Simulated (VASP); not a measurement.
# Al (P6_3/mmc) in VASP: a series of runs

Al is run at these levels: LDA; tasks: relaxation of cell and atoms, single point.

All numbers are computed with VASP 6.6.1; they aren't measurements. Logs are shortened: lines on timing, memory, paths and dates and some standing lists are left out, and cuts for length are marked.

### Step 1. The cell of the first run

It takes space group P6_3/mmc (No. 194, hexagonal). The conventional cell has a = 2.812 Å, b = 2.812 Å, c = 4.867 Å, α = 90.00°, β = 90.00°, γ = 120.00°. Al (site symmetry -6m2) has 12 Al at 2.81 to 2.93 Å within 3.7 Å.

This isn't the form of Al at room conditions, which is fcc.

### Step 2. Relaxation of cell and atoms, LDA

Input file INCAR:

```
SYSTEM = Al
  ALGO = Normal
  EDIFF = 1E-7
  EDIFFG = -0.005
  ENCUT = 500
  GGA = CA
  GGA_COMPAT = .FALSE.
  IBRION = 2
  ISIF = 3
  ISMEAR = 0
  LASPH = .TRUE.
  LCHARG = .FALSE.
  LREAL = .FALSE.
  LWAVE = .FALSE.
  NELM = 120
  NELMIN = 4
  NSW = 100
  PREC = Accurate
  SIGMA = 0.1
```

Input file KPOINTS:

```
k-points
0
G
  18 18 10
  0 0 0
```

Input file POSCAR:

```
Al
1.0
    2.8124553515      0.0000000000      0.0000000000
   -1.4062276757      2.4356577814      0.0000000000
    0.0000000000      0.0000000000      4.8668500000
Al
2
Direct
    0.6666666700      0.3333333300      0.7500000000
    0.3333333300      0.6666666700      0.2500000000
```

Potentials or basis: VASP PAW LDA potentials, release 64 (Al).

On the command line:

```console
> cat potpaw_LDA.64/Al/POTCAR > POTCAR
> mpirun -np 1 vasp_std > vasp.out
```

OUTCAR:

```text
SYSTEM = Al
   EDIFF = 1E-7
   EDIFFG = -0.005
   ENCUT = 500
   GGA = CA
   IBRION = 2
   ISIF = 3
   ISMEAR = 0
   LASPH = .TRUE.
   LREAL = .FALSE.
   NELM = 120
   NELMIN = 4
   NSW = 100
   PREC = Accurate

 ion  position               nearest neighbor table
   1  0.667  0.333  0.750-   2 2.93   2 2.93   2 2.93   2 2.93   2 2.93   2 2.93
   2  0.333  0.667  0.250-   1 2.93   1 2.93   1 2.93   1 2.93   1 2.93   1 2.93

  LATTYP: Found a hexagonal cell.
 ALAT       =     2.8124553515
 C/A-ratio  =     1.7304630267

  Lattice vectors:

 A1 = (   2.8124553515,   0.0000000000,   0.0000000000)
 A2 = (  -1.4062276757,   2.4356577814,   0.0000000000)
 A3 = (   0.0000000000,   0.0000000000,   4.8668500000)

Analysis of symmetry for initial positions (statically):
=====================================================================
 Subroutine PRICEL returns:
 Original cell was already a primitive cell.

 Routine SETGRP: Setting up the symmetry group for a
 hexagonal supercell.

 Subroutine GETGRP returns: Found 24 space group operations
 (whereof 12 operations were pure point group operations)
 out of a pool of 24 trial point group operations.

The static configuration has the point symmetry D_3d.
 The point group associated with its full space group is D_6h.

Analysis of symmetry for dynamics (positions and initial velocities):
=====================================================================
 Subroutine PRICEL returns:
 Original cell was already a primitive cell.

 Routine SETGRP: Setting up the symmetry group for a
 hexagonal supercell.

 Subroutine GETGRP returns: Found 24 space group operations
 (whereof 12 operations were pure point group operations)
 out of a pool of 24 trial point group operations.

The dynamic configuration has the point symmetry D_3d.
 The point group associated with its full space group is D_6h.

 Subroutine INISYM returns: Found 24 space group operations
 (whereof 12 operations are pure point group operations),
 and found     1 'primitive' translations

----------------------------------------------------------------------------------------

                                     Primitive cell

  volume of cell :      33.3388

  direct lattice vectors                    reciprocal lattice vectors
     2.812455352  0.000000000  0.000000000     0.355561200  0.205283355  0.000000000
    -1.406227676  2.435657781  0.000000000     0.000000000  0.410566709  0.000000000
     0.000000000  0.000000000  4.866850000     0.000000000  0.000000000  0.205471712

  length of vectors
     2.812455352  2.812455351  4.866850000     0.410566709  0.410566709  0.205471712

  position of ions in fractional coordinates (direct lattice)
     0.666666670  0.333333330  0.750000000
     0.333333330  0.666666670  0.250000000

  ion indices of the primitive-cell ions
   primitive index   ion index
                 1           1
                 2           2

----------------------------------------------------------------------------------------

 KPOINTS: k-points

Automatic generation of k-mesh.
 Grid dimensions read from file:
 generate k-points for:   18   18   10

 Generating k-lattice:

  Cartesian coordinates                     Fractional coordinates (reciprocal lattice)
     0.019753400  0.011404631  0.000000000     0.055555556  0.000000000  0.000000000
     0.000000000  0.022809262  0.000000000     0.000000000  0.055555556  0.000000000
     0.000000000  0.000000000  0.020547171     0.000000000  0.000000000  0.100000000

  Length of vectors
     0.022809262  0.022809262  0.020547171

  Shift w.r.t. Gamma in fractional coordinates (k-lattice)
     0.000000000  0.000000000  0.000000000

 Subroutine IBZKPT returns following result:
 ===========================================

 Found    222 irreducible k-points:

 Following reciprocal coordinates:
            Coordinates               Weight
  0.000000  0.000000  0.000000      1.000000
  0.055556  0.000000  0.000000      6.000000
  0.111111  0.000000  0.000000      6.000000
  0.166667  0.000000  0.000000      6.000000
  0.222222  0.000000  0.000000      6.000000
  0.277778  0.000000  0.000000      6.000000
[... 16 lines left out ...]
  0.333333  0.111111  0.000000     12.000000
  0.388889  0.111111  0.000000     12.000000
 [... further k-points ...]
   k-points           NKPTS =    222   k-points in BZ     NKDIM =    222   number of bands    NBANDS=      7
   number of dos      NEDOS =    301   number of ions     NIONS =      2
   total plane-waves  NPLWV =  20736
   dimension x,y,z NGX =    24 NGY =   24 NGZ =   36
   dimension x,y,z NGXF=    48 NGYF=   48 NGZF=   72
   ions per type =               2
   NGX,Y,Z   is equivalent  to a cutoff of  14.19, 14.19, 12.30 a.u.
   NGXF,Y,Z  is equivalent  to a cutoff of  28.37, 28.37, 24.59 a.u.
 SYSTEM =  Al
   PREC   = accura    normal or accurate (medium, high low for compatibility)
   ISTART =      0    job   : 0-new  1-cont  2-samecut
   ICHARG =      2    charge: 1-file 2-atom 10-const
   ISPIN  =      1    spin polarized calculation?
   LNONCOLLINEAR =      F non collinear calculations
   LSORBIT =      F    spin-orbit coupling
   LASPH  =      T    aspherical Exc in radial PAW
   ENCUT  =  500.0 eV  36.75 Ry    6.06 a.u.   5.13  5.13  8.87*2*pi/ulx,y,z
   NELM   =    120;   NELMIN=  4; NELMDL= -5     # of ELM steps
   EDIFF  = 0.1E-06   stopping-criterion for ELM
   LREAL  =      F    real-space projection
   EDIFFG = -.5E-02   stopping-criterion for IOM
   NSW    =    100    number of steps for IOM
   IBRION =      2    ionic relax: 0-MD 1-quasi-New 2-CG
   NFREE  =      1    steps in history (QN), initial steepest desc. (CG)
   ISIF   =      3    stress and relaxation
   ISYM   =      2    0-nonsym 1-usesym 2-fastsym
   POTIM  = 0.5000    time-step for ionic-motion
   TEBEG  =    0.0;   TEEND  =   0.0 temperature during run
   PSTRESS=    0.0 pullay stress
   NELECT =       6.0000    total number of electrons
   NUPDOWN=      -1.0000    fix difference up-down
   EMIN   =  10.00;   EMAX   =-10.00  energy-range for DOS
   EFERMI =   0.00;   METHOD = LEGACY
   ISMEAR =     0;   SIGMA  =   0.10  broadening in eV -4-tet -1-fermi 0-gaus
   EFERMI_NEDOS =   21; number of points for ismear=-14 and -15
   IALGO  =     38    algorithm
   IMIX   =      4    mixing-type and parameters
     AMIX     =   0.40;   BMIX     =  1.00
     AMIX_MAG =   1.60;   BMIX_MAG =  1.00
  volume/ion in A,a.u.               =      16.67       112.49
  Fermi-wavevector in a.u.,A,eV,Ry     =   0.924291  1.746656 11.623640  0.854313
  Thomas-Fermi vector in A             =   2.050021
   LORBIT       =      0    0 simple, 1 ext, 2 COOP (PROOUT), +10 PAW based schemes
   GGA     = CA    functional components
   LHFCALC =     F    Hartree Fock is set to
   AEXX    =    0.0000 exact exchange contribution
   IVDW    =     0    specifies the selected vdW correction
   LEPSILON=     F    determine dielectric tensor
   LRPA    =     F    only Hartree local field effects (RPA)
 conjugate gradient relaxation of ions
 non-spin polarized calculation
 Gauss-broadening in eV      SIGMA  =   0.10
  energy-cutoff  :      500.00
  volume of cell :       33.34
 maximum number of plane-waves:       864
 NGX is ok and might be reduce to    24

--------------------------------------- Ionic step        1  -------------------------------------------

 number of electron       6.0000000 magnetization

 Free energy of the ion-electron system (eV)
  ---------------------------------------------------
  ext. energy  EPLUGINS =         0.00000000
  ---------------------------------------------------
  free energy    TOTEN  =        -8.29584241 eV

  energy without entropy =       -8.29200573  energy(sigma->0) =       -8.29392407

------------------------ aborting loop because EDIFF is reached ----------------------------------------

  FORCE on cell =-STRESS in cart. coord.  units (eV):
  Direction    XX          YY          ZZ          XY          YZ          ZX
  --------------------------------------------------------------------------------------
  -------------------------------------------------------------------------------------
  Total       -0.5171895     -0.5171895     -0.8281595     -0.0000000      0.0000000      0.0000000
  in kB      -24.8548095    -24.8548095    -39.7992314     -0.0000000      0.0000000      0.0000000
  external PRESSURE =     -29.8362835 kB  Pullay stress =       0.0000000 kB
[... 89 lines left out ...]
  FREE ENERGIE OF THE ION-ELECTRON SYSTEM (eV)
  ---------------------------------------------------
  free  energy   TOTEN  =        -8.3106020758 eV

  energy  without entropy=       -8.3070357461  energy(sigma->0) =       -8.30881891

[... ionic steps 4 to 8 ...]

--------------------------------------- Ionic step        9  -------------------------------------------

 number of electron       6.0000000 magnetization

------------------------ aborting loop because EDIFF is reached ----------------------------------------

  FORCE on cell =-STRESS in cart. coord.  units (eV):
  Direction    XX          YY          ZZ          XY          YZ          ZX
  --------------------------------------------------------------------------------------
  -------------------------------------------------------------------------------------
  Total        0.0202884      0.0202884      0.0191667      0.0000000      0.0000000      0.0000000
  in kB        1.0201469      1.0201469      0.9637490      0.0000000      0.0000000      0.0000000
  external PRESSURE =       1.0013476 kB  Pullay stress =       0.0000000 kB
[... 57 lines left out ...]
  energy  without entropy=       -8.3075642783  energy(sigma->0) =       -8.31004998

--------------------------------------- Ionic step       11  -------------------------------------------

 number of electron       6.0000000 magnetization

 Free energy of the ion-electron system (eV)
  ---------------------------------------------------
  ext. energy  EPLUGINS =         0.00000000
  ---------------------------------------------------
  free energy    TOTEN  =        -8.31254062 eV

  energy without entropy =       -8.30757625  energy(sigma->0) =       -8.31005843

 E-fermi :   8.1339     XC(G=0): -10.4704

 val. band max:        8.1195764149   @ k =   0.3889   0.1667   0.2000
 cond. band min:       8.1458410852   @ k =   0.5000   0.0000   0.1000
 fundamental gap:      0.0262646703
 Fermi energy:         8.1338590493

 k-point     1 :       0.0000    0.0000    0.0000
  band No.  band energies     occupation
      1      -3.1913      2.00000
      2       3.3375      2.00000
      3       3.4039      2.00000
      4      19.2754      0.00000
      5      19.2754      0.00000
      6      19.5755      0.00000
      7      20.0572      0.00000
[... 221 lines left out ...]
 k-point    24 :       0.3889    0.1111    0.0000
  band No.  band energies     occupation
      1       1.8872      2.00000
      2       4.5119      2.00000
      3       8.0984      1.38370
      4       8.3886      0.00032
      5      10.4659      0.00000
      6      10.8259      0.00000
      7      12.0137      0.00000

 [... further k-points ...]

------------------------ aborting loop because EDIFF is reached ----------------------------------------

  FORCE on cell =-STRESS in cart. coord.  units (eV):
  Direction    XX          YY          ZZ          XY          YZ          ZX
  --------------------------------------------------------------------------------------
  -------------------------------------------------------------------------------------
  Total        0.0006098      0.0006098     -0.0010648      0.0000000      0.0000000      0.0000000
  in kB        0.0306249      0.0306249     -0.0534768      0.0000000      0.0000000      0.0000000
  external PRESSURE =       0.0025910 kB  Pullay stress =       0.0000000 kB
[... 17 lines left out ...]
  FREE ENERGIE OF THE ION-ELECTRON SYSTEM (eV)
  ---------------------------------------------------
  free  energy   TOTEN  =        -8.3125406182 eV

  energy  without entropy=       -8.3075762460  energy(sigma->0) =       -8.31005843

 reached required accuracy - stopping structural energy minimisation
```

Wall time 3 min (1 thread of Intel Xeon (Emerald Rapids), shared host); peak memory 0.16 GiB.

What came out:

```
Free energy                           : -8.3125 eV
Relaxed volume                        : 15.95 Å³/atom
Relaxed cell                          : a = 2.803 Å, b = 2.803 Å, c = 4.689 Å, α = 90.00°, β = 90.00°, γ = 120.00°
Space group after relaxing (to 0.1 Å) : P6_3/mmc (No. 194)
Energy gained by relaxing             : 8.3 meV/atom
Ionic steps                           : 11
Pressure after relaxing               : 0.0 GPa
Band gap on the k mesh                : zero (bands 3 and 4 overlap by 7.20 eV)
```

The path:
```csv
step,energy change (eV),largest force (eV/Å),pressure (GPa),volume (Å³)
1,0.0000,0.0000,-2.98,33.34
2,-0.0148,0.0000,0.28,31.86
3,-0.0148,0.0000,0.19,31.90
4,-0.0161,0.0000,0.12,31.89
5,-0.0165,0.0000,0.09,31.88
6,-0.0166,0.0000,0.09,31.87
7,-0.0167,0.0000,0.10,31.87
8,-0.0167,0.0000,0.10,31.86
9,-0.0167,0.0000,0.10,31.86
10,-0.0167,0.0000,-0.06,31.93
11,-0.0167,0.0000,0.00,31.90
```

Final structure:
```
Al
1.0
     2.80296    0.00000    0.00000
    -1.40148    2.42743    0.00000
     0.00000    0.00000    4.68887
Al
2
Cartesian
  1.4015 0.8091 3.5167
  0.0000 1.6183 1.1722
```

Levels at points of the mesh, in eV from the Fermi level:
```csv
k point,band 1,band 2,band 3,band 4,band 5,band 6,band 7
"(0.00, 0.00, 0.00)",-11.33,-4.80,-4.73,11.14,11.14,11.44,11.92
"(0.50, 0.00, 0.00)",-5.28,-5.14,0.61,0.96,1.48,1.65,6.00
"(0.00, 0.00, 0.50)",-9.66,-9.66,3.06,3.06,12.28,12.28,12.28
"(0.50, 0.00, 0.50)",-3.95,-3.95,-3.20,-3.20,7.42,7.42,7.65
```

### Step 3. Single point, LDA

Input file INCAR:

```
ALGO = Normal ; EDIFF = 1E-6
ENCUT = 500 ; GGA_COMPAT = False
ISIF = 2 ; ISMEAR = 0
LASPH = True ; LCHARG = False
LREAL = False ; LWAVE = False
NBANDS = 10 ; NELM = 120
PREC = Accurate ; SIGMA = 0.1
```

Input file KPOINTS:

```
k-points
0
Gamma
  9 9 4
```

POSCAR is that of step 2.

Potentials or basis: VASP PAW LDA potentials, release 64 (Al).

On the command line:

```console
> cat potpaw_LDA.64/Al/POTCAR > POTCAR
> mpirun -np 1 vasp_std > vasp.out
```

It took 5.6 s on 1 thread of Intel Xeon 8481C, shared host; peak memory 0.13 GiB.

Results (log left out):

```yaml
Free_energy: -8.2944 eV
Pressure: -2.6 GPa
Band_gap_on_the_k_mesh: zero (bands 3 and 4 overlap by 6.18 eV)
```

Stress tensor (GPa, compression positive):
```
-2.68  0.00  0.00
 0.00 -2.68  0.00
 0.00  0.00 -2.42
```

Levels at points of the mesh, in eV from the Fermi level:
| k point | band 1 | band 2 | band 3 | band 4 | band 5 | band 6 | band 7 |
| --- | --- | --- | --- | --- | --- | --- | --- |
| (0.00, 0.00, 0.00) | -10.98 | -5.03 | -4.73 | 11.18 | 11.36 | 11.36 | 11.66 |
| (0.00, 0.00, 0.50) | -9.43 | -9.43 | 2.43 | 2.43 | 12.46 | 12.46 | 12.46 |

The gap in the log of VASP goes by the Fermi energy; the results here count the filled bands.